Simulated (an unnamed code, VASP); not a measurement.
Ge16H in VASP and in the unnamed code

```
Ge H
1.0
     0.00000    5.66000    5.66000
     5.66000    0.00000    5.66000
     5.66000    5.66000    0.00000
Ge H
16 1
Direct
  0.00127 0.00196 0.98678
  0.12694 0.12687 0.11236
  0.99565 0.99602 0.48738
  0.12162 0.12259 0.61112
  0.99586 0.50176 0.98175
  0.12148 0.62641 0.10777
  0.02046 0.49412 0.47915
  0.14581 0.62098 0.60676
  0.50185 0.99566 0.98136
  0.62569 0.12199 0.10749
  0.49320 0.02105 0.47898
  0.62059 0.14615 0.60633
  0.49287 0.49342 0.00652
  0.62074 0.62059 0.13142
  0.51954 0.51976 0.50500
  0.65832 0.65899 0.64447
  0.74224 0.74277 0.72999
```

Alike in both runs: functional PBE; k mesh 3 × 3 × 3; occupations fermi-dirac, width 0.05 eV; no spin polarisation.

The unnamed code relaxed the structure, and its values are those at the end. VASP's run is a single point on that final structure, the one shown.

|  | VASP | unnamed code |
| --- | --- | --- |
| version | VASP 6.6.1 | unnamed code |
| potentials or method | VASP PAW PBE potentials, release 64 (Ge_d, H) | scalar-relativistic, plane waves, PAW |
| plane-wave cutoff (eV) | 520 | 420 |
| valence electrons in the cell | 225 | 225 |

```tsv
	VASP	unnamed code	unnamed code less VASP
rms of the force components (eV/Å)	0.016	0.016	-0.0004
```

Run times:

- unnamed code: 174 s of wall time on 4 threads of an Intel Xeon Platinum 8488C (Sapphire Rapids), started by `dft run input.yaml --threads 4 --pin off --max-ram 10240MiB --backend cpu --events-out ev --progress --plain --runs-dir out`.

Each time is that of a single run on a host shared with other jobs, which can slow it. The unnamed code's time covers its whole relaxation, of 16 steps. The unnamed code was a development build. These times show the scale of the cost.
